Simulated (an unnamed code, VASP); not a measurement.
CdTe3: VASP beside the unnamed code

File INCAR:

```
SYSTEM = CdTe3
PREC = Accurate
ENCUT = 600
EDIFF = 1E-6
ISMEAR = 0
SIGMA = 0.1
LREAL = .FALSE.
LASPH = .TRUE.
NELM = 80
ALGO = Normal
ISIF = 3
LWAVE = .FALSE.
LCHARG = .FALSE.
GGA = PE
IBRION = 2
NSW = 90
EDIFFG = -0.04
```

KPOINTS

```
regular mesh
0
G
  4 4 4
  0 0 0
```

Contents of POSCAR:

```
CdTe3
1.0
    0.0000000000      5.2882716241      5.2882716241
    5.2882716241      0.0000000000      5.2882716241
    5.2882716241      5.2882716241      0.0000000000
Cd Te
2 6
Direct
    0.2500000000      0.2500000000      0.2500000000
    0.7500000000      0.7500000000      0.7500000000
    0.8495296572      0.1504703428      0.1504703428
    0.1504703428      0.8495296572      0.8495296572
    0.1504703428      0.8495296572      0.1504703428
    0.8495296572      0.1504703428      0.8495296572
    0.1504703428      0.1504703428      0.8495296572
    0.8495296572      0.8495296572      0.1504703428
```

Input for the unnamed code:

```yaml
crystal:
  lattice:
    - [0.0, 5.2882716241, 5.2882716241]
    - [5.2882716241, 0.0, 5.2882716241]
    - [5.2882716241, 5.2882716241, 0.0]
  atoms:
    - { symbol: Cd, position: [0.25, 0.25, 0.25] }
    - { symbol: Cd, position: [0.75, 0.75, 0.75] }
    - { symbol: Te, position: [0.8495296572, 0.1504703428, 0.1504703428] }
    - { symbol: Te, position: [0.1504703428, 0.8495296572, 0.8495296572] }
    - { symbol: Te, position: [0.1504703428, 0.8495296572, 0.1504703428] }
    - { symbol: Te, position: [0.8495296572, 0.1504703428, 0.8495296572] }
    - { symbol: Te, position: [0.1504703428, 0.1504703428, 0.8495296572] }
    - { symbol: Te, position: [0.8495296572, 0.8495296572, 0.1504703428] }
basis:
  ecutwfc: 420
kpoints:
  mp_grid: { grid: [4, 4, 4] }
hamiltonian:
  xc: pbe
scf:
  occupations: { method: gaussian, width: 0.1 }
  lower_state_search: "off"
output:
  forces: true
  stress: true
  eigenvalues: true
relax:
  adjacent_minimum: "off"
  f_tol: 0.04
  max_steps: 70
  cell: { stress_tol: 0.4 }
```

Alike in both runs: task relaxation of cell and atoms; functional PBE; k mesh 4 × 4 × 4; occupations gaussian, width 0.1 eV; no spin polarisation.

|  | VASP | unnamed code |
| --- | --- | --- |
| version | VASP 6.6.1 | unnamed code |
| potentials or method | VASP PAW PBE potentials, release 64 (Cd, Te), cutoff 600 eV | scalar-relativistic, plane waves, PAW |
| valence electrons in the cell | 60 | 136 |

VASP gave:

```
gap on the k mesh at the Fermi level, each at its own relaxed structure (eV)  : none
relaxed volume (Å³/atom)                                                      : 28.44
relaxed length of the cell vector where the two differ most in proportion (Å) : 6.853
```

Question: Which values does the unnamed code return?

Answer: gap on the k mesh at the Fermi level, each at its own relaxed structure (eV): none; relaxed volume (Å³/atom): 28.33; relaxed length of the cell vector where the two differ most in proportion (Å): 6.844.

A gap of «none» marks a metal or a gap that the smearing closes. VASP's potentials hold 60 valence electrons a cell and the unnamed code's 136, so a difference there can come from the potentials and not from the codes.

Neither program's run includes spin-orbit coupling. Noted on VASP's run: the volume moved by over 15 %.

Run times:

|  | VASP | unnamed code |
| --- | --- | --- |
| wall time | not given | 89 s |
| run on | 1 core | 1 thread |
| processor | Intel Xeon Platinum 8488C (Sapphire Rapids) | Intel Xeon 6975P-C (Granite Rapids) |
| launch command | `mpirun -np 1 vasp_std > vasp.out` | `dft run input.yaml --threads 1 --pin off --max-ram 2560MiB --backend cpu --events-out ev --progress --plain --runs-dir out` |

Each run was timed once on a shared host, so it is rough. The unnamed code's time covers its whole relaxation, of 13 steps. The unnamed code was a development build. These times show the scale of the cost.
